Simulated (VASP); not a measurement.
# As in VASP: single point with PBE+D3(BJ)

Aim: the single point of As with PBE+D3(BJ).

Program: VASP 6.6.1. These are calculated values, not measurements. Logs are shortened: lines on timing, memory, paths and dates and some standing lists are left out, and cuts for length are marked.

**1. The cell of the first run**

The cell holds a sheet with vacuum, 2 atoms: a = 3.571 Å, b = 3.571 Å, c = 26.600 Å, α = 90.00°, β = 90.00°, γ = 120.00°.

**2. Single point, PBE+D3(BJ)**

The input, INCAR:

```
SYSTEM = As
PREC = Accurate
ENCUT = 400
EDIFF = 1E-6
ISMEAR = 0
SIGMA = 0.03
LREAL = .False.
LASPH = .True.
NELM = 120
ALGO = Normal
ISIF = 2
LWAVE = .False.
LCHARG = .False.
LDIPOL = .True.
IDIPOL = 3
DIPOL = 0.5 0.5 0.289
GGA = PE
IVDW = 12
NBANDS = 12
GGA_COMPAT = .False.
NELMDL = -8
```

The input, KPOINTS:

```
regular mesh
0
Gamma
  12 12 1
  0 0 0
```

The input, POSCAR:

```
As
1.0
    3.5708954802      0.0000000000      0.0000000000
   -1.7854477401      3.0924862001      0.0000000000
    0.0000000000      0.0000000000     26.6000000028
As
2
Direct
    0.3333333333      0.6666666667      0.2631908326
    0.6666666667      0.3333333333      0.3157565357
```

Potentials or basis: VASP PAW PBE potentials, release 64 (As).

On the command line:

```console
$ cat potpaw_PBE.64/As/POTCAR > POTCAR
$ mpirun -np 1 vasp_std > vasp.out
```

OUTCAR:

```text
SYSTEM = As
   PREC = Accurate
   ENCUT = 400
   EDIFF = 1E-6
   ISMEAR = 0
   LREAL = .False.
   LASPH = .True.
   NELM = 120
   ISIF = 2
   GGA = PE
   IVDW = 12
   NELMDL = -8
 IVDW          = 12

 ion  position               nearest neighbor table
   1  0.333  0.667  0.263-   2 2.49   2 2.49   2 2.49
   2  0.667  0.333  0.316-   1 2.49   1 2.49   1 2.49

  LATTYP: Found a hexagonal cell.
 ALAT       =     3.5708954802
 C/A-ratio  =     7.4491118965

  Lattice vectors:

 A1 = (   3.5708954802,   0.0000000000,   0.0000000000)
 A2 = (  -1.7854477401,   3.0924862001,   0.0000000000)
 A3 = (   0.0000000000,   0.0000000000,  26.6000000028)

Analysis of symmetry for initial positions (statically):
=====================================================================
 Subroutine PRICEL returns:
 Original cell was already a primitive cell.

 Routine SETGRP: Setting up the symmetry group for a
 hexagonal supercell.

 Subroutine GETGRP returns: Found 12 space group operations
 (whereof  6 operations were pure point group operations)
 out of a pool of 24 trial point group operations.

The static configuration has the point symmetry C_3v.
 The point group associated with its full space group is D_3d.

Analysis of symmetry for dynamics (positions and initial velocities):
=====================================================================
 Subroutine PRICEL returns:
 Original cell was already a primitive cell.

 Routine SETGRP: Setting up the symmetry group for a
 hexagonal supercell.

 Subroutine GETGRP returns: Found 12 space group operations
 (whereof  6 operations were pure point group operations)
 out of a pool of 24 trial point group operations.

The dynamic configuration has the point symmetry C_3v.
 The point group associated with its full space group is D_3d.

 Subroutine INISYM returns: Found 12 space group operations
 (whereof  6 operations are pure point group operations),
 and found     1 'primitive' translations

----------------------------------------------------------------------------------------

                                     Primitive cell

  volume of cell :     293.7423

  direct lattice vectors                    reciprocal lattice vectors
     3.570895480  0.000000000  0.000000000     0.280041801  0.161682209  0.000000000
    -1.785447740  3.092486200  0.000000000     0.000000000  0.323364418  0.000000000
     0.000000000  0.000000000 26.600000003     0.000000000  0.000000000  0.037593985

  length of vectors
     3.570895480  3.570895480 26.600000003     0.323364418  0.323364418  0.037593985

  position of ions in fractional coordinates (direct lattice)
     0.333333333  0.666666667  0.263190833
     0.666666667  0.333333333  0.315756536

  ion indices of the primitive-cell ions
   primitive index   ion index
                 1           1
                 2           2

----------------------------------------------------------------------------------------

 KPOINTS: regular mesh

Automatic generation of k-mesh.
 Grid dimensions read from file:
 generate k-points for:   12   12    1

 Generating k-lattice:

  Cartesian coordinates                     Fractional coordinates (reciprocal lattice)
     0.023336817  0.013473517  0.000000000     0.083333333 -0.000000000  0.000000000
     0.000000000  0.026947035  0.000000000     0.000000000  0.083333333  0.000000000
     0.000000000  0.000000000  0.037593985     0.000000000  0.000000000  1.000000000

  Length of vectors
     0.026947035  0.026947035  0.037593985

  Shift w.r.t. Gamma in fractional coordinates (k-lattice)
     0.000000000  0.000000000  0.000000000

 Subroutine IBZKPT returns following result:
 ===========================================

 Found     19 irreducible k-points:

 Following reciprocal coordinates:
            Coordinates               Weight
  0.000000  0.000000  0.000000      1.000000
  0.083333 -0.000000  0.000000      6.000000
  0.166667 -0.000000  0.000000      6.000000
  0.250000 -0.000000  0.000000      6.000000
  0.333333 -0.000000  0.000000      6.000000
  0.416667 -0.000000  0.000000      6.000000
[... 11 lines left out ...]
  0.333333  0.250000  0.000000     12.000000
  0.333333  0.333333  0.000000      2.000000
   k-points           NKPTS =     19   k-points in BZ     NKDIM =     19   number of bands    NBANDS=     12
   number of dos      NEDOS =    301   number of ions     NIONS =      2
   total plane-waves  NPLWV = 103680
   dimension x,y,z NGX =    24 NGY =   24 NGZ =  180
   dimension x,y,z NGXF=    48 NGYF=   48 NGZF=  360
   ions per type =               2
   NGX,Y,Z   is equivalent  to a cutoff of  11.17, 11.17, 11.25 a.u.
   NGXF,Y,Z  is equivalent  to a cutoff of  22.35, 22.35, 22.50 a.u.
 SYSTEM =  As
   PREC   = accura    normal or accurate (medium, high low for compatibility)
   ISTART =      0    job   : 0-new  1-cont  2-samecut
   ICHARG =      2    charge: 1-file 2-atom 10-const
   ISPIN  =      1    spin polarized calculation?
   LNONCOLLINEAR =      F non collinear calculations
   LSORBIT =      F    spin-orbit coupling
   LASPH  =      T    aspherical Exc in radial PAW
   ENCUT  =  400.0 eV  29.40 Ry    5.42 a.u.   5.82  5.82 43.38*2*pi/ulx,y,z
   NELM   =    120;   NELMIN=  2; NELMDL= -8     # of ELM steps
   EDIFF  = 0.1E-05   stopping-criterion for ELM
   LREAL  =      F    real-space projection
   EDIFFG = 0.1E-04   stopping-criterion for IOM
   NSW    =      0    number of steps for IOM
   IBRION =     -1    ionic relax: 0-MD 1-quasi-New 2-CG
   NFREE  =      0    steps in history (QN), initial steepest desc. (CG)
   ISIF   =      2    stress and relaxation
   ISYM   =      2    0-nonsym 1-usesym 2-fastsym
   POTIM  = 0.5000    time-step for ionic-motion
   TEBEG  =    0.0;   TEEND  =   0.0 temperature during run
   PSTRESS=    0.0 pullay stress
   NELECT =      10.0000    total number of electrons
   NUPDOWN=      -1.0000    fix difference up-down
   EMIN   =  10.00;   EMAX   =-10.00  energy-range for DOS
   EFERMI =   0.00;   METHOD = LEGACY
   ISMEAR =     0;   SIGMA  =   0.03  broadening in eV -4-tet -1-fermi 0-gaus
   EFERMI_NEDOS =   21; number of points for ismear=-14 and -15
   IALGO  =     38    algorithm
   IMIX   =      4    mixing-type and parameters
     AMIX     =   0.40;   BMIX     =  1.00
     AMIX_MAG =   1.60;   BMIX_MAG =  1.00
  volume/ion in A,a.u.               =     146.87       991.14
  Fermi-wavevector in a.u.,A,eV,Ry     =   0.530582  1.002655  3.830277  0.281517
  Thomas-Fermi vector in A             =   1.553210
   LORBIT       =      0    0 simple, 1 ext, 2 COOP (PROOUT), +10 PAW based schemes
   GGA     = PE    functional components
   LHFCALC =     F    Hartree Fock is set to
   AEXX    =    0.0000 exact exchange contribution
   IVDW    =    12    specifies the selected vdW correction
   LEPSILON=     F    determine dielectric tensor
   LRPA    =     F    only Hartree local field effects (RPA)
 non-spin polarized calculation
 Gauss-broadening in eV      SIGMA  =   0.03
  energy-cutoff  :      400.00
  volume of cell :      293.74
 maximum number of plane-waves:      5380
 NGX is ok and might be reduce to    24

 dipolmoment           0.000000      0.000000     -0.000005 electrons x Angstroem

 number of electron      10.0000000 magnetization

 dipolmoment           0.000000      0.000000      0.000000 electrons x Angstroem

 Free energy of the ion-electron system (eV)
  ---------------------------------------------------
  ext. energy  EPLUGINS =         0.00000000
  ---------------------------------------------------
  free energy    TOTEN  =        -9.32823577 eV

  energy without entropy =       -9.32823577  energy(sigma->0) =       -9.32823577

 E-fermi :  -3.6550     XC(G=0):  -1.9859

 val. band max:       -3.8443033969   @ k =   0.0000   0.0000   0.0000
 cond. band min:      -2.2958162079   @ k =   0.3333  -0.0000   0.0000
 fundamental gap:      1.5484871890
 Fermi energy:        -3.6550155649

 k-point     1 :       0.0000    0.0000    0.0000
  band No.  band energies     occupation
      1     -17.5281      2.00000
      2     -11.1285      2.00000
      3      -4.5395      2.00000
      4      -3.8443      2.00000
      5      -3.8443      2.00000
      6      -1.8090      0.00000
      7      -0.3275      0.00000
      8      -0.3275      0.00000
      9       0.9148      0.00000
     10       1.1717      0.00000
     11       1.6022      0.00000
     12       1.9050      0.00000

 k-point     2 :       0.0833   -0.0000    0.0000
  band No.  band energies     occupation
      1     -17.4334      2.00000
      2     -11.1095      2.00000
      3      -4.7608      2.00000
      4      -4.4907      2.00000
      5      -4.0591      2.00000
      6      -1.2059      0.00000
      7      -0.4274      0.00000
      8      -0.1105      0.00000
      9       1.0552      0.00000
     10       1.2844      0.00000
     11       1.7113      0.00000
     12       2.0177      0.00000

 k-point     3 :       0.1667   -0.0000    0.0000
  band No.  band energies     occupation
      1     -17.1521      2.00000
      2     -11.1001      2.00000
      3      -6.1305      2.00000
      4      -4.5333      2.00000
      5      -4.3812      2.00000
      6      -1.5926      0.00000
      7       0.2811      0.00000
      8       0.3100      0.00000
      9       1.4009      0.00000
     10       1.6361      0.00000
     11       2.0356      0.00000
     12       2.3441      0.00000

 k-point     4 :       0.2500   -0.0000    0.0000
  band No.  band energies     occupation
      1     -16.6942      2.00000
      2     -11.2665      2.00000
      3      -7.1848      2.00000
      4      -5.0329      2.00000
      5      -4.3649      2.00000
      6      -2.1605      0.00000
      7       0.4715      0.00000
      8       0.6052      0.00000
      9       1.7516      0.00000
     10       2.1645      0.00000
     11       2.5713      0.00000
     12       2.8509      0.00000

 k-point     5 :       0.3333   -0.0000    0.0000
  band No.  band energies     occupation
      1     -16.0859      2.00000
      2     -11.8102      2.00000
      3      -7.6163      2.00000
      4      -5.4376      2.00000
      5      -4.6881      2.00000
      6      -2.2958      0.00000
      7      -0.0508      0.00000
      8       0.6957      0.00000
      9       2.4331      0.00000
     10       2.6371      0.00000
     11       3.2436      0.00000
     12       3.5952      0.00000
[... 153 lines left out ...]
      1     -14.7282      2.00000
      2     -13.1792      2.00000
      3      -7.7313      2.00000
      4      -6.4106      2.00000
      5      -5.5204      2.00000
      6      -1.2718      0.00000
      7      -0.1867      0.00000
      8       0.2822      0.00000
      9       2.8939      0.00000
     10       4.8202      0.00000
     11       4.9365      0.00000
     12       5.1656      0.00000

 k-point    17 :       0.2500    0.2500    0.0000
  band No.  band energies     occupation
      1     -15.1805      2.00000
      2     -12.6095      2.00000
      3      -7.7039      2.00000
      4      -6.9123      2.00000
      5      -4.9880      2.00000
      6      -1.3084      0.00000
      7      -0.4134      0.00000
      8       1.0824      0.00000
      9       3.6269      0.00000
     10       3.6455      0.00000
     11       4.2570      0.00000
     12       4.6009      0.00000

 k-point    18 :       0.3333    0.2500    0.0000
  band No.  band energies     occupation
      1     -14.5243      2.00000
      2     -13.2722      2.00000
      3      -8.1243      2.00000
      4      -6.4185      2.00000
      5      -5.4891      2.00000
      6      -1.7055      0.00000
      7       0.1951      0.00000
      8       0.8232      0.00000
      9       3.8921      0.00000
     10       4.4760      0.00000
     11       4.6946      0.00000
     12       5.2272      0.00000

 k-point    19 :       0.3333    0.3333    0.0000
  band No.  band energies     occupation
      1     -13.8806      2.00000
      2     -13.8806      2.00000
      3      -8.3641      2.00000
      4      -5.9327      2.00000
      5      -5.9327      2.00000
      6      -1.9603      0.00000
      7       0.6905      0.00000
      8       0.6905      0.00000
      9       4.1904      0.00000
     10       5.1260      0.00000
     11       5.1260      0.00000
     12       5.9012      0.00000

------------------------ aborting loop because EDIFF is reached ----------------------------------------

 vacuum level on the upper side and lower side of the slab       (xc-potential included)        -0.008        -0.008

 Edisp (eV)   -0.42372

 E8    (eV) :    -0.1923

  FORCE on cell =-STRESS in cart. coord.  units (eV):
  Direction    XX          YY          ZZ          XY          YZ          ZX
  --------------------------------------------------------------------------------------
  -------------------------------------------------------------------------------------
  Total       0.07151     0.07151     0.11801     0.00000     0.00000     0.00000
  in kB       0.39006     0.39006     0.64368     0.00000     0.00000     0.00000
  external pressure =        0.47 kB  Pullay stress =        0.00 kB

 VOLUME and BASIS-vectors are now :
 -----------------------------------------------------------------------------
  energy-cutoff  :      400.00
  volume of cell :      293.74
      direct lattice vectors                 reciprocal lattice vectors
     3.570895480  0.000000000  0.000000000     0.280041801  0.161682209  0.000000000
    -1.785447740  3.092486200  0.000000000     0.000000000  0.323364418  0.000000000
     0.000000000  0.000000000 26.600000003     0.000000000  0.000000000  0.037593985

 POSITION                                       TOTAL-FORCE (eV/Angst)
 -----------------------------------------------------------------------------------
     -0.00000      2.06166      7.00088        -0.000000      0.000000     -0.089798
      1.78545      1.03083      8.39912         0.000000      0.000000      0.089798
 -----------------------------------------------------------------------------------
    total drift:                                0.000000     -0.000000      0.000002

  FREE ENERGIE OF THE ION-ELECTRON SYSTEM (eV)
  ---------------------------------------------------
  free  energy   TOTEN  =        -9.7519606642 eV

  energy  without entropy=       -9.7519606642  energy(sigma->0) =       -9.75196066

 vacuum level on the upper side and lower side of the slab         1.430         1.429
```

It took 71 s on 1 thread of Intel Xeon (Emerald Rapids), shared host; peak memory 0.3 GiB.

Results:

```yaml
Free_energy: -9.7520 eV
Largest_force: 0.090 eV/Å
Band_gap_on_the_k_mesh: 1.55 eV (least direct gap 2.04 eV)
Dispersion_energy_per_atom: -0.212 eV
```

Forces on the atoms (eV/Å):
```
As   0.000  0.000 -0.090
As   0.000  0.000  0.090
```

Levels at points of the mesh, in eV from the valence-band top:
```
           k point  band 1  band 2  band 3  band 4  band 5  band 6  band 7  band 8  band 9  band 10
(0.00, 0.00, 0.00)  -13.68   -7.28   -0.70    0.00    0.00    2.04    3.52    3.52    4.76     5.02
(0.50, 0.00, 0.00)  -11.18   -9.21   -3.53   -1.94   -1.69    1.93    3.04    4.51    6.18     8.27
```
